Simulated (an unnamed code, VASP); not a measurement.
**SiO2: VASP beside the unnamed code**

```xyz
9
Lattice="5.0208 0.0000 0.0000 -2.5104 4.3482 0.0000 0.0000 0.0000 5.5093" Properties=species:S:1:pos:R:3 pbc="T T T"
Si   -1.1961    2.0718    1.8364
Si    1.3143    2.2764    0.0000
Si    2.3923    0.0000    3.6728
O    -1.0719    3.2356    2.9687
O     0.8277    3.6586    4.8051
O     0.2442    1.8021    1.1323
O     1.4385    1.1125    4.3770
O     2.7546    2.5461    0.7042
O     3.3381    0.6895    2.5406
```

Alike in both runs: task single point; functional PBE; k mesh 7 × 7 × 5; occupations fermi-dirac, width 0.01 eV; no spin polarisation.

|  | VASP | unnamed code |
| --- | --- | --- |
| version | VASP 6.6.1 | unnamed code |
| potentials or method | VASP PAW PBE potentials, release 64 (Si, O), cutoff 600 eV | plane-wave PAW DFT |
| valence electrons in the cell | 48 | 48 |

```tsv
	VASP	unnamed code	unnamed code less VASP
gap on the k mesh at the Fermi level (eV)	5.69	5.69	+0.003
```

The functional is the same, so the differences come from potentials, cutoffs and numerics.

Run times:

- unnamed code: 4.8 s of wall time on 4 threads of an AMD EPYC 9R45 (Zen 5), started by `dft run input.yaml --threads 4 --pin off --max-ram 9420MiB --backend cpu --events-out ev --progress --plain --runs-dir out`.

Each time is that of a single run on a shared host, so it is rough. A time includes anything else that the run computed. The unnamed code was a development build.
